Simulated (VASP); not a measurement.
ScIn3N2, 6 atoms in the cell. It takes space group P6/mmm (No. 191, hexagonal). Conventional cell: a = 6.245 Å, b = 6.245 Å, c = 5.126 Å, α = 90.00°, β = 90.00°, γ = 120.00°. Within 2.6 Å of Sc (site symmetry 6/mmm) lie 2 N at 1.96 Å. In (site symmetry mmm) has 4 In at 3.12 Å and 4 N at 3.18 Å and 4 Sc at 4.04 Å within 4.1 Å. N (site symmetry 6mm) has 1 N at 1.21 Å within 1.6 Å. The cell was generated, and may not be a known phase.

| Property | Result |
| --- | --- |
| Program | VASP 6.6.1 |
| Task | single point |
| Functional | PBE |
| Potentials or basis | VASP PAW PBE potentials, release 64 (Sc_sv, In_d, N) |
| Cutoff | 600 eV |
| k mesh | 3 × 3 × 2 |
| Occupations | gaussian, width 0.15 eV |
| Spin | no spin polarisation |
| Dipole correction | no |
| Further INCAR settings | ALGO = Normal; EDIFF = 1e-06; NBANDS = 39 |

Potentials or basis: VASP PAW PBE potentials, release 64 (Sc_sv, In_d, N).

The run is started by

```sh
$ cat potpaw_PBE.64/Sc_sv/POTCAR potpaw_PBE.64/In_d/POTCAR potpaw_PBE.64/N/POTCAR > POTCAR
$ mpirun -np 1 vasp_std > vasp.out
```

Hardware: 1 thread of Intel Xeon 8481C, with other jobs on the host.

Task: How long does it take, and how much memory?

Result: It took 83 s on 1 thread of Intel Xeon 8481C (shared host), peak memory 0.32 GiB. Counts: scf iterations 16, k points 6.
